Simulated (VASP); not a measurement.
NaH13O7: single point with PBEsol

NaH13O7:

```
O H Na
1.0
     6.62822    0.00000    0.00000
     0.00000    6.62822    0.00000
     0.00000    0.00000    6.62822
O H Na
7 13 1
Direct
  0.46103 0.53772 0.30553
  0.06083 0.73597 0.73000
  0.29976 0.93570 0.22296
  0.81102 0.38718 0.38268
  0.66674 0.04645 0.06632
  0.33830 0.33994 0.76131
  0.01938 0.67670 0.24082
  0.47141 0.67487 0.32169
  0.60838 0.47286 0.32662
  0.03413 0.72994 0.59001
  0.05831 0.87944 0.75891
  0.27101 0.06263 0.28887
  0.15442 0.87099 0.22357
  0.80830 0.40917 0.53563
  0.90738 0.49936 0.30287
  0.52875 0.00527 0.11658
  0.71387 0.12749 0.17169
  0.38131 0.41139 0.63918
  0.45214 0.24881 0.79409
  0.89624 0.73935 0.20251
  0.26995 0.57963 0.03381
```

```yaml
Program: VASP 6.6.1
Task: single point
Functional: PBEsol
Potentials_or_basis: VASP PAW PBE potentials, release 64 (O, H, Na_pv)
Cutoff: 520 eV
k_mesh: 1 × 1 × 1
Occupations: fermi-dirac, width 0.05 eV
Spin: no spin polarisation
Dipole_correction: no
Further_INCAR_settings: ALGO = Normal; EDIFF = 1e-06; NBANDS = 47
```

```
Pressure      : 0.0 GPa
Largest force : 4.249 eV/Å
```

Forces in eV/Å, atoms in the order of the input:
```
O    0.907 -4.149 -0.141
O    0.454  0.108  1.656
O   -0.846  0.137 -0.107
O   -0.197  0.216  1.046
O   -1.648 -1.532 -1.443
O    0.647 -0.266  0.273
O    0.317 -0.658  0.489
H    0.211  3.550  0.636
H   -0.989  0.522 -0.013
H   -0.145 -0.316 -1.994
H   -0.105  0.194  0.207
H    0.248  0.512  0.226
H    0.903 -0.934  0.150
H    0.491 -0.068 -2.173
H    0.180  0.063  1.225
H    0.581  0.007 -0.430
H    1.080  1.625  1.793
H   -0.140  0.063 -0.255
H   -0.410  0.259  0.014
H   -1.189  0.807 -0.661
Na  -0.350 -0.141 -0.498
```

Stress tensor (GPa, compression positive):
```
-0.74  0.38  0.99
 0.38  1.42  1.22
 0.99  1.22 -0.80
```

Levels at points of the mesh, in eV from the Fermi level:
```csv
k point,band 27,band 28,band 29,band 30,band 31,band 32,band 33,band 34,band 35,band 36
"(0.00, 0.00, 0.00)",-2.20,-2.07,-1.94,-1.50,-1.23,2.54,5.42,5.86,6.02,6.12
```

It took 32 s on 1 thread of Intel Xeon 8481C, with other jobs on the host, peak memory 0.33 GiB.

Caveat: the k points lie up to 0.95 Å⁻¹ apart, too coarse for converged energies, forces and pressures; the PAW data sets were made with another functional, which shifts forces and pressure a little.
